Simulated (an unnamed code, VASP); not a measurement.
# HfO2 in VASP and in the unnamed code

```
Hf O
1.0
     3.43362    0.00000    0.00000
     0.00000    3.43362    0.00000
     0.00000    0.00000    5.32693
Hf O
2 4
Direct
  0.50000 0.50000 0.50000
  0.00000 0.00000 0.00000
  0.00000 0.50000 0.69810
  0.50000 0.00000 0.80190
  0.50000 0.00000 0.30190
  0.00000 0.50000 0.19810
```

Change from the starting cell: epitaxial_xy strain -4.0%.

Alike in both runs: task single point; functional r2SCAN; k mesh 8 × 8 × 6; non-collinear spin, spin-orbit coupling.

|  | VASP | unnamed code |
| --- | --- | --- |
| version | VASP 6.6.1 | unnamed code |
| potentials or method | VASP PAW PBE potentials, release 64 (Hf_pv, O) | plane waves, PAW |
| plane-wave cutoff (eV) | 520 | 500 |
| occupations | gaussian, width 0.01 eV | fixed |
| valence electrons in the cell | 44 | 76 |

The unnamed code gave:

| Quantity | Value |
| --- | --- |
| pressure (GPa) | 17.8 |
| traceless stress, the component that is largest in VASP (GPa) | -18.07 |
| rms of the force components (eV/Å) | 0.008 |

Which values does VASP return?

Pressure (GPa): 14.4; traceless stress, the component that is largest in VASP (GPa): -18.25; rms of the force components (eV/Å): 0.038.

VASP's potentials were made for PBE, not for r2SCAN. Atom by atom the forces differ by 0.030 eV/Å (rms over components). VASP's potentials hold 44 valence electrons a cell and the unnamed code's 76, so a difference there can come from the potentials and not from the codes.

How long it took:

|  | VASP | unnamed code |
| --- | --- | --- |
| wall time | not given | 13 s |
| run on | 4 cores (one MPI rank each) | 2 threads |
| processor | virtual AMD Turin | AMD EPYC 7R13 (Zen 3) |
| GPUs | none | 1 NVIDIA H100 GPU |
| launch command | `mpirun -np 4 vasp_ncl > vasp.out` | not recorded |

Each run was timed once on a host shared with other jobs, which can slow it. A time includes anything else that the run computed. The unnamed code was a development build.
